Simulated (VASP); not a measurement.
# MgO in VASP: notebook

Aim: see how the results for MgO move with the level of theory and the settings. Levels: PBEsol, LDA. Tasks: single point, relaxation of the atoms.

Everything below comes from runs of VASP 6.6.1. Logs are shortened: lines on timing, memory, paths and dates and some standing lists are left out, and cuts for length are marked.

## Step 1: The cell of the first run

The cell holds a slab with vacuum, 10 atoms: a = 2.980 Å, b = 2.980 Å, c = 24.430 Å, α = 90.00°, β = 90.00°, γ = 90.00°.

## Step 2: Single point, PBEsol

File INCAR:

```
  ALGO = Normal
  DIPOL = 0.5 0.5 0.500
  EDIFF = 1E-6
  ENCUT = 520
  GGA = PS
  IDIPOL = 3
  ISIF = 2
  ISMEAR = 0
  LASPH = True
  LCHARG = False
  LDIPOL = True
  LREAL = False
  LWAVE = False
  NBANDS = 31
  NELM = 100
  PREC = Accurate
  SIGMA = 0.05
```

File KPOINTS:

```
k-points
0
Gamma
  8 8 1
```

File POSCAR:

```
MgO
1.0
    2.9804294380      0.0000000000      0.0000000000
    0.0000000000      2.9804294380      0.0000000000
    0.0000000000      0.0000000000     24.4299274670
Mg O
5 5
Direct
    0.5000000000      0.5000000000      0.3283882105
    1.0000000000      0.0000000000      0.4135634233
    0.5000000000      0.5000000000      0.4999999995
    1.0000000000      0.0000000000      0.5864365756
    0.5000000000      0.5000000000      0.6716117883
    1.0000000000      0.0000000000      0.3264619080
    0.5000000000      0.5000000000      0.4138852983
    1.0000000000      0.0000000000      0.5000000004
    0.5000000000      0.5000000000      0.5861147017
    1.0000000000      0.0000000000      0.6735380944
```

Potentials or basis: VASP PAW PBE potentials, release 64 (Mg, O).

The run is started by

```sh
$ cat potpaw_PBE.64/Mg/POTCAR potpaw_PBE.64/O/POTCAR > POTCAR
$ mpirun -np 1 vasp_std > vasp.out
```

OUTCAR:

```text
EDIFF = 1E-6
   ENCUT = 520
   GGA = PS
   ISIF = 2
   ISMEAR = 0
   LASPH = True
   LREAL = False
   NELM = 100
   PREC = Accurate

 ion  position               nearest neighbor table
   1  0.500  0.500  0.328-   7 2.09   6 2.11   6 2.11   6 2.11   6 2.11   2 2.96   2 2.96   2 2.96
                             2 2.96
   2  0.000  0.000  0.414-   7 2.11   7 2.11   7 2.11   7 2.11   8 2.11   6 2.13   1 2.96   1 2.96
                             1 2.96   1 2.96   3 2.98   3 2.98   3 2.98   3 2.98
   3  0.500  0.500  0.500-   7 2.10   9 2.10   8 2.11   8 2.11   8 2.11   8 2.11   4 2.98   4 2.98
                             4 2.98   4 2.98   2 2.98   2 2.98   2 2.98   2 2.98
   4  0.000  0.000  0.586-   9 2.11   9 2.11   9 2.11   9 2.11   8 2.11  10 2.13   5 2.96   5 2.96
                             5 2.96   5 2.96   3 2.98   3 2.98   3 2.98   3 2.98
   5  0.500  0.500  0.672-   9 2.09  10 2.11  10 2.11  10 2.11  10 2.11   4 2.96   4 2.96   4 2.96
                             4 2.96
   6  0.000  0.000  0.326-   1 2.11   1 2.11   1 2.11   1 2.11   2 2.13
   7  0.500  0.500  0.414-   1 2.09   3 2.10   2 2.11   2 2.11   2 2.11   2 2.11
   8  0.000  0.000  0.500-   3 2.11   3 2.11   3 2.11   3 2.11   4 2.11   2 2.11
   9  0.500  0.500  0.586-   5 2.09   3 2.10   4 2.11   4 2.11   4 2.11   4 2.11
  10  0.000  0.000  0.674-   5 2.11   5 2.11   5 2.11   5 2.11   4 2.13

  LATTYP: Found a simple tetragonal cell.
 ALAT       =     2.9804294380
 C/A-ratio  =     8.1967810261

  Lattice vectors:

 A1 = (   2.9804294380,   0.0000000000,   0.0000000000)
 A2 = (   0.0000000000,   2.9804294380,   0.0000000000)
 A3 = (   0.0000000000,   0.0000000000,  24.4299274670)

Analysis of symmetry for initial positions (statically):
=====================================================================
 Subroutine PRICEL returns:
 Original cell was already a primitive cell.

 Routine SETGRP: Setting up the symmetry group for a
 simple tetragonal supercell.

 Subroutine GETGRP returns: Found 16 space group operations
 (whereof 16 operations were pure point group operations)
 out of a pool of 16 trial point group operations.

The static configuration has the point symmetry D_4h.

Analysis of symmetry for dynamics (positions and initial velocities):
=====================================================================
 Subroutine PRICEL returns:
 Original cell was already a primitive cell.

 Routine SETGRP: Setting up the symmetry group for a
 simple tetragonal supercell.

 Subroutine GETGRP returns: Found 16 space group operations
 (whereof 16 operations were pure point group operations)
 out of a pool of 16 trial point group operations.

The dynamic configuration has the point symmetry D_4h.

 Subroutine INISYM returns: Found 16 space group operations
 (whereof 16 operations are pure point group operations),
 and found     1 'primitive' translations

----------------------------------------------------------------------------------------

                                     Primitive cell

  volume of cell :     217.0101

  direct lattice vectors                    reciprocal lattice vectors
     2.980429438  0.000000000  0.000000000     0.335522119  0.000000000  0.000000000
     0.000000000  2.980429438  0.000000000     0.000000000  0.335522119  0.000000000
     0.000000000  0.000000000 24.429927467     0.000000000  0.000000000  0.040933400

  length of vectors
     2.980429438  2.980429438 24.429927467     0.335522119  0.335522119  0.040933400

  position of ions in fractional coordinates (direct lattice)
     0.500000000  0.500000000  0.328388211
     0.000000000  0.000000000  0.413563423
     0.500000000  0.500000000  0.499999999
     0.000000000  0.000000000  0.586436576
     0.500000000  0.500000000  0.671611788
     0.000000000  0.000000000  0.326461908
     0.500000000  0.500000000  0.413885298
     0.000000000  0.000000000  0.500000000
     0.500000000  0.500000000  0.586114702
     0.000000000  0.000000000  0.673538094

  ion indices of the primitive-cell ions
   primitive index   ion index
                 1           1
                 2           2
                 3           3
                 4           4
                 5           5
                 6           6
                 7           7
                 8           8
                 9           9
[... 22 lines left out ...]

 Subroutine IBZKPT returns following result:
 ===========================================

 Found     15 irreducible k-points:

 Following reciprocal coordinates:
            Coordinates               Weight
  0.000000  0.000000  0.000000      1.000000
  0.125000  0.000000  0.000000      4.000000
  0.250000  0.000000  0.000000      4.000000
  0.375000  0.000000  0.000000      4.000000
  0.500000  0.000000  0.000000      2.000000
  0.125000  0.125000  0.000000      4.000000
  0.250000  0.125000  0.000000      8.000000
  0.375000  0.125000  0.000000      8.000000
  0.500000  0.125000  0.000000      4.000000
  0.250000  0.250000  0.000000      4.000000
  0.375000  0.250000  0.000000      8.000000
  0.500000  0.250000  0.000000      4.000000
  0.375000  0.375000  0.000000      4.000000
  0.500000  0.375000  0.000000      4.000000
  0.500000  0.500000  0.000000      1.000000
   k-points           NKPTS =     15   k-points in BZ     NKDIM =     15   number of bands    NBANDS=     31
   number of dos      NEDOS =    301   number of ions     NIONS =     10
   total plane-waves  NPLWV = 110592
   dimension x,y,z NGX =    24 NGY =   24 NGZ =  192
   dimension x,y,z NGXF=    48 NGYF=   48 NGZF=  384
   ions per type =               5   5
   NGX,Y,Z   is equivalent  to a cutoff of  13.39, 13.39, 13.07 a.u.
   NGXF,Y,Z  is equivalent  to a cutoff of  26.77, 26.77, 26.13 a.u.
 SYSTEM =  unknown system
   PREC   = accura    normal or accurate (medium, high low for compatibility)
   ISTART =      0    job   : 0-new  1-cont  2-samecut
   ICHARG =      2    charge: 1-file 2-atom 10-const
   ISPIN  =      1    spin polarized calculation?
   LNONCOLLINEAR =      F non collinear calculations
   LSORBIT =      F    spin-orbit coupling
   LASPH  =      T    aspherical Exc in radial PAW
   ENCUT  =  520.0 eV  38.22 Ry    6.18 a.u.   5.54  5.54 45.42*2*pi/ulx,y,z
   NELM   =    100;   NELMIN=  2; NELMDL= -5     # of ELM steps
   EDIFF  = 0.1E-05   stopping-criterion for ELM
   LREAL  =      F    real-space projection
   EDIFFG = 0.1E-04   stopping-criterion for IOM
   NSW    =      0    number of steps for IOM
   IBRION =     -1    ionic relax: 0-MD 1-quasi-New 2-CG
   NFREE  =      0    steps in history (QN), initial steepest desc. (CG)
   ISIF   =      2    stress and relaxation
   ISYM   =      2    0-nonsym 1-usesym 2-fastsym
   POTIM  = 0.5000    time-step for ionic-motion
   TEBEG  =    0.0;   TEEND  =   0.0 temperature during run
   PSTRESS=    0.0 pullay stress
   NELECT =      40.0000    total number of electrons
   NUPDOWN=      -1.0000    fix difference up-down
   EMIN   =  10.00;   EMAX   =-10.00  energy-range for DOS
   EFERMI =   0.00;   METHOD = LEGACY
   ISMEAR =     0;   SIGMA  =   0.05  broadening in eV -4-tet -1-fermi 0-gaus
   EFERMI_NEDOS =   21; number of points for ismear=-14 and -15
   IALGO  =     38    algorithm
   IMIX   =      4    mixing-type and parameters
     AMIX     =   0.40;   BMIX     =  1.00
     AMIX_MAG =   1.60;   BMIX_MAG =  1.00
  volume/ion in A,a.u.               =      21.70       146.45
  Fermi-wavevector in a.u.,A,eV,Ry     =   0.931683  1.760626 11.810311  0.868033
  Thomas-Fermi vector in A             =   2.058202
   LORBIT       =      0    0 simple, 1 ext, 2 COOP (PROOUT), +10 PAW based schemes
   GGA     = PS    functional components
   LHFCALC =     F    Hartree Fock is set to
   AEXX    =    0.0000 exact exchange contribution
   IVDW    =     0    specifies the selected vdW correction
   LEPSILON=     F    determine dielectric tensor
   LRPA    =     F    only Hartree local field effects (RPA)
 non-spin polarized calculation
 Gauss-broadening in eV      SIGMA  =   0.05
  energy-cutoff  :      520.00
  volume of cell :      217.01
 maximum number of plane-waves:      5891
 NGX is ok and might be reduce to    24

 dipolmoment           0.000000      0.000000      0.000000 electrons x Angstroem

 number of electron      39.9999992 magnetization

 dipolmoment           0.000000      0.000000     -0.000000 electrons x Angstroem

 Free energy of the ion-electron system (eV)
  ---------------------------------------------------
  ext. energy  EPLUGINS =         0.00000000
  ---------------------------------------------------
  free energy    TOTEN  =       -61.41822596 eV

  energy without entropy =      -61.41822596  energy(sigma->0) =      -61.41822596

 E-fermi :  -1.4276     XC(G=0):  -5.4699

 val. band max:       -1.6709684478   @ k =   0.0000   0.0000   0.0000
 cond. band min:       2.0039174012   @ k =   0.0000   0.0000   0.0000
 fundamental gap:      3.6748858490
 Fermi energy:        -1.4275864151

 k-point     1 :       0.0000    0.0000    0.0000
  band No.  band energies     occupation
      1     -18.7133      2.00000
      2     -18.3327      2.00000
      3     -17.7936      2.00000
      4     -17.3843      2.00000
      5     -17.2509      2.00000
      6      -5.5481      2.00000
[... 499 lines left out ...]
     30       9.3755      0.00000
     31       9.6026      0.00000

------------------------ aborting loop because EDIFF is reached ----------------------------------------

 vacuum level on the upper side and lower side of the slab       (xc-potential included)        -0.096        -0.096

  FORCE on cell =-STRESS in cart. coord.  units (eV):
  Direction    XX          YY          ZZ          XY          YZ          ZX
  --------------------------------------------------------------------------------------
  -------------------------------------------------------------------------------------
  Total       -4.0541690     -4.0541690     -0.2775400      0.0000000     -0.0000000      0.0000000
  in kB      -29.9317816    -29.9317816     -2.0490677      0.0000000     -0.0000000      0.0000000
  external PRESSURE =     -20.6375436 kB  Pullay stress =       0.0000000 kB

 VOLUME and BASIS-vectors are now :
 -----------------------------------------------------------------------------
  energy-cutoff  :      520.00
  volume of cell :      217.01
      direct lattice vectors                 reciprocal lattice vectors
     2.980429438  0.000000000  0.000000000     0.335522119  0.000000000  0.000000000
     0.000000000  2.980429438  0.000000000     0.000000000  0.335522119  0.000000000
     0.000000000  0.000000000 24.429927467     0.000000000  0.000000000  0.040933400

 POSITION                                       TOTAL-FORCE (eV/Angst)
 -----------------------------------------------------------------------------------
      1.49021      1.49021      8.02250         0.000000     -0.000000      0.018737
      0.00000      0.00000     10.10332         0.000000     -0.000000      0.004697
      1.49021      1.49021     12.21496         0.000000     -0.000000      0.000000
      0.00000      0.00000     14.32660         0.000000     -0.000000     -0.004697
      1.49021      1.49021     16.40743        -0.000000     -0.000000     -0.018737
      0.00000      0.00000      7.97544         0.000000      0.000000     -0.002069
      1.49021      1.49021     10.11119         0.000000      0.000000     -0.001256
      0.00000      0.00000     12.21496         0.000000     -0.000000      0.000000
      1.49021      1.49021     14.31874        -0.000000     -0.000000      0.001256
      0.00000      0.00000     16.45449        -0.000000      0.000000      0.002069
 -----------------------------------------------------------------------------------
    total drift:                                0.000000     -0.000000     -0.000103

  FREE ENERGIE OF THE ION-ELECTRON SYSTEM (eV)
  ---------------------------------------------------
  free  energy   TOTEN  =       -61.4182259558 eV

  energy  without entropy=      -61.4182259558  energy(sigma->0) =      -61.41822596

 vacuum level on the upper side and lower side of the slab         3.516         3.516
```

Run time: 3.2 min. Hardware: 1 thread of Intel Xeon Platinum 8375C at 2.90GHz (Ice Lake), shared host; peak memory 0.35 GiB.

Results:

* Free energy: -61.4182 eV
* Largest force: 0.019 eV/Å
* Band gap on the k mesh: 3.67 eV

Forces in eV/Å, atoms in the order of the input:
```
Mg   0.000  0.000  0.019
Mg   0.000  0.000  0.005
Mg   0.000  0.000  0.000
Mg   0.000  0.000 -0.005
Mg   0.000  0.000 -0.019
O    0.000  0.000 -0.002
O    0.000  0.000 -0.001
O    0.000  0.000  0.000
O    0.000  0.000  0.001
O    0.000  0.000  0.002
```

Caveat: the PAW data sets were made with another functional, which shifts forces and pressure a little.

## Step 3: Single point, LDA

File INCAR:

```
SYSTEM = MgO
PREC = Accurate ; ENCUT = 520
EDIFF = 1E-6 ; ISMEAR = 0
SIGMA = 0.05 ; LREAL = .FALSE.
LASPH = .TRUE. ; NELM = 80
ALGO = Normal ; ISIF = 2
LWAVE = .FALSE. ; LCHARG = .FALSE.
LDIPOL = .TRUE. ; IDIPOL = 3
DIPOL = 0.5 0.5 0.500 ; NBANDS = 41
```

File KPOINTS:

```
regular mesh
0
G
  8 8 1
  0 0 0
```

File POSCAR:

```
MgO
1.0
    2.9420210010      0.0000000000      0.0000000000
    0.0000000000      2.9420210010      0.0000000000
    0.0000000000      0.0000000000     28.4819380000
Mg O
7 7
Direct
    0.5000000000      0.5000000000      0.2815359957
    0.0000000000      0.0000000000      0.3537869423
    0.5000000000      0.5000000000      0.4269793918
    0.0000000000      0.0000000000      0.4999999999
    0.5000000000      0.5000000000      0.5730206080
    0.0000000000      1.0000000000      0.6462130575
    0.5000000000      0.5000000000      0.7184640042
    0.0000000000      1.0000000000      0.2801089007
    0.5000000000      0.5000000000      0.3540310295
    0.0000000000      1.0000000000      0.4269403211
    0.5000000000      0.5000000000      0.5000000006
    0.0000000000      0.0000000000      0.5730596796
    0.5000000000      0.5000000000      0.6459689704
    0.0000000000      0.0000000000      0.7198910990
```

Potentials or basis: VASP PAW LDA potentials, release 64 (Mg, O).

The run is started by

```sh
$ cat potpaw_LDA.64/Mg/POTCAR potpaw_LDA.64/O/POTCAR > POTCAR
$ mpirun -np 1 vasp_std > vasp.out
```

Run time: 4.4 min. Hardware: 1 thread of Intel Xeon Platinum 8375C at 2.90GHz (Ice Lake), shared host; peak memory 0.33 GiB.

Results (log left out):

- Free energy: -92.7445 eV
- Largest force: 0.050 eV/Å
- Band gap on the k mesh: 3.82 eV

Forces in eV/Å, atoms in the order of the input:
```
Mg   0.000  0.000  0.050
Mg   0.000  0.000  0.014
Mg   0.000  0.000  0.000
Mg   0.000  0.000  0.000
Mg   0.000  0.000  0.000
Mg   0.000  0.000 -0.014
Mg   0.000  0.000 -0.050
O    0.000  0.000  0.022
O    0.000  0.000  0.005
O    0.000  0.000  0.000
O    0.000  0.000  0.000
O    0.000  0.000  0.000
O    0.000  0.000 -0.005
O    0.000  0.000 -0.022
```

Levels at points of the mesh, in eV from the valence-band top:
```tsv
k point	band 24	band 25	band 26	band 27	band 28	band 29	band 30	band 31	band 32	band 33
(0.00, 0.00, 0.00)	-0.27	-0.09	-0.09	0.00	0.00	3.82	3.87	5.42	5.79	6.00
(0.50, 0.00, 0.00)	-0.68	-0.68	-0.63	-0.32	-0.32	6.85	6.85	7.92	8.02	8.26
(0.50, 0.50, 0.00)	-1.53	-1.53	-1.50	-0.64	-0.63	8.60	8.61	9.15	9.15	9.73
```

## Step 4: Single point, PBEsol

File INCAR:

```
PREC = Accurate
ENCUT = 520
EDIFF = 1E-7
ISMEAR = 0
SIGMA = 0.05
LREAL = False
LASPH = True
NELM = 60
ALGO = Normal
ISIF = 2
LWAVE = False
LCHARG = False
LDIPOL = True
IDIPOL = 3
DIPOL = 0.5 0.5 0.500
GGA = PS
NBANDS = 41
```

File KPOINTS:

```
regular mesh
0
Gamma
  8 8 1
```

File POSCAR:

```
MgO
1.0
    2.9804294380      0.0000000000      0.0000000000
    0.0000000000      2.9804294380      0.0000000000
    0.0000000000      0.0000000000     28.6448912000
Mg O
7 7
Direct
    0.5000000000      0.5000000000      0.2800684954
    1.0000000000      0.0000000000      0.3527034953
    0.5000000000      0.5000000000      0.4264532700
    1.0000000000      0.0000000000      0.5000000003
    0.5000000000      0.5000000000      0.5735467307
    1.0000000000      0.0000000000      0.6472965053
    0.5000000000      0.5000000000      0.7199315052
    1.0000000000      0.0000000000      0.2784240260
    0.5000000000      0.5000000000      0.3529868913
    1.0000000000      0.0000000000      0.4264080036
    0.5000000000      0.5000000000      0.4999999997
    1.0000000000      0.0000000000      0.5735919958
    0.5000000000      0.5000000000      0.6470131079
    1.0000000000      0.0000000000      0.7215759735
```

Potentials or basis: VASP PAW PBE potentials, release 64 (Mg, O).

The run is started by

```sh
$ cat potpaw_PBE.64/Mg/POTCAR potpaw_PBE.64/O/POTCAR > POTCAR
$ mpirun -np 1 vasp_std > vasp.out
```

Wall time 5 min (1 thread of Intel Xeon Platinum 8375C at 2.90GHz (Ice Lake), shared host); peak memory 0.39 GiB.

Results (log left out):

```
Free energy            : -86.4436 eV
Largest force          : 0.019 eV/Å
Band gap on the k mesh : 3.72 eV
```

Forces on the atoms (eV/Å):
```
Mg   0.000  0.000  0.019
Mg   0.000  0.000  0.006
Mg   0.000  0.000  0.000
Mg   0.000  0.000  0.000
Mg   0.000  0.000  0.000
Mg   0.000  0.000 -0.006
Mg   0.000  0.000 -0.019
O    0.000  0.000 -0.001
O    0.000  0.000 -0.001
O    0.000  0.000  0.001
O    0.000  0.000  0.000
O    0.000  0.000 -0.001
O    0.000  0.000  0.001
O    0.000  0.000  0.001
```

Levels at points of the mesh, in eV from the valence-band top:
| k point | band 26 | band 27 | band 28 | band 29 | band 30 | band 31 |
| --- | --- | --- | --- | --- | --- | --- |
| (0.00, 0.00, 0.00) | -0.09 | 0.00 | 0.00 | 3.72 | 3.79 | 5.08 |
| (0.50, 0.00, 0.00) | -0.57 | -0.27 | -0.27 | 6.87 | 6.88 | 7.72 |
| (0.50, 0.50, 0.00) | -1.44 | -0.58 | -0.58 | 8.54 | 8.55 | 9.13 |

Caveat: the PAW data sets were made with another functional, which shifts forces and pressure a little.

(Part 1 of 2 ends here.)
